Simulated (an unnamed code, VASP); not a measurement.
# CdSe: VASP beside the unnamed code

File INCAR:

```
SYSTEM = CdSe
PREC = Accurate
ENCUT = 520
EDIFF = 1E-6
ISMEAR = 0
SIGMA = 0.05
LREAL = .False.
LASPH = .True.
NELM = 60
ALGO = Normal
ISIF = 2
LWAVE = .False.
LCHARG = .False.
GGA = PE
NBANDS = 16
```

KPOINTS

```
regular mesh
0
Gamma
  10 10 10
  0 0 0
```

The input POSCAR:

```
CdSe
1.0
   -0.3408256141      3.2533354072      3.0984146735
    3.0984146735     -0.3408256141      3.0984146735
    2.7575890594      2.9125097931      0.0000000000
Cd Se
1 1
Direct
    0.0000000000      0.0000000000      0.0000000000
    0.7500000000      0.7500000000      0.7500000000
```

Input for the unnamed code:

```yaml
crystal:
  lattice:
    - [-0.3408256141, 3.2533354072, 3.0984146735]
    - [3.0984146735, -0.3408256141, 3.0984146735]
    - [2.7575890594, 2.9125097931, 0.0]
  atoms:
    - { symbol: Cd, position: [0.0, 0.0, 0.0] }
    - { symbol: Se, position: [0.75, 0.75, 0.75] }
basis:
  ecutwfc: 420
kpoints:
  mp_grid: { grid: [10, 10, 10] }
hamiltonian:
  xc: pbe
scf:
  occupations: { method: gaussian, width: 0.05 }
output:
  forces: true
  stress: true
  eigenvalues: true
```

Change from the starting cell: engineering shear strain xz -0.2200, normal strain along z +0.0500.

Alike in both runs: task single point; functional PBE; k mesh 10 × 10 × 10; occupations gaussian, width 0.05 eV; no spin polarisation.

|  | VASP | unnamed code |
| --- | --- | --- |
| version | VASP 6.6.1 | unnamed code |
| potentials or method | VASP PAW PBE potentials, release 64 (Cd, Se) | scalar-relativistic, plane waves, PAW |
| plane-wave cutoff (eV) | 520 | 420 |
| valence electrons in the cell | 18 | 36 |

VASP gave:

| Quantity | Value |
| --- | --- |
| gap on the k mesh at the Fermi level (eV) | 0.28 |
| least direct gap on the mesh (eV) | 0.28 |
| pressure (GPa) | 1.2 |
| traceless stress, the component that is largest in VASP (GPa) | 7.31 |
| rms of the force components (eV/Å) | 0.563 |

Problem. Estimate the unnamed code's values.

Solution. gap on the k mesh at the Fermi level (eV): 0.29; least direct gap on the mesh (eV): 0.29; pressure (GPa): 0.9; traceless stress, the component that is largest in VASP (GPa): 7.13; rms of the force components (eV/Å): 0.537.

Atom by atom the forces differ by 0.026 eV/Å (rms over components). The functional is the same, so the differences come from potentials, cutoffs and numerics. VASP's potentials hold 18 valence electrons a cell and the unnamed code's 36, so a difference there can come from the potentials and not from the codes.

Run times:

|  | VASP | unnamed code |
| --- | --- | --- |
| wall time | not given | 13 s |
| run on | 1 core | 1 thread |
| processor | AMD EPYC 9R45 (Zen 5) | Intel Xeon 6975P-C (Granite Rapids) |
| launch command | `mpirun -np 1 vasp_std > vasp.out` | `dft run input.yaml --threads 1 --pin off --max-ram 2048MiB --backend cpu --events-out ev --progress --plain --runs-dir out` |

Each run was timed once on a shared host, so it is rough. A time includes anything else that the run computed. The unnamed code was a development build.
